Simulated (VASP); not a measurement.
A run of VASP 6.6.1:

INCAR

```
SYSTEM = Ag
ALGO = Normal
EDIFF = 1E-6
ENCUT = 500
GGA = PS
GGA_COMPAT = .FALSE.
ISIF = 2
ISMEAR = 0
LASPH = .TRUE.
LCHARG = .FALSE.
LREAL = .FALSE.
LWAVE = .FALSE.
NBANDS = 12
NELM = 120
PREC = Accurate
SIGMA = 0.1
```

File KPOINTS:

```
k-points
0
G
  8 8 8
  0 0 0
```

File POSCAR:

```
Ag
1.0
   -1.6229757833      1.6229757833      1.6229757833
    1.6229757833     -1.6229757833      1.6229757833
    1.6229757833      1.6229757833     -1.6229757833
Ag
1
Direct
    0.0000000000      0.0000000000      0.0000000000
```

Potentials or basis: VASP PAW PBE potentials, release 64 (Ag).

The run is started by

```bash
$ cat potpaw_PBE.64/Ag/POTCAR > POTCAR
$ mpirun -np 1 vasp_std > vasp.out
```

Hardware: 1 thread of Intel Xeon 8481C, with other jobs on the host.

Task: Estimate the wall time of this run.

Result: Wall time 8.8 s on 1 thread of Intel Xeon 8481C (shared host), peak memory 0.14 GiB. Counts: scf iterations 11, k points 29.
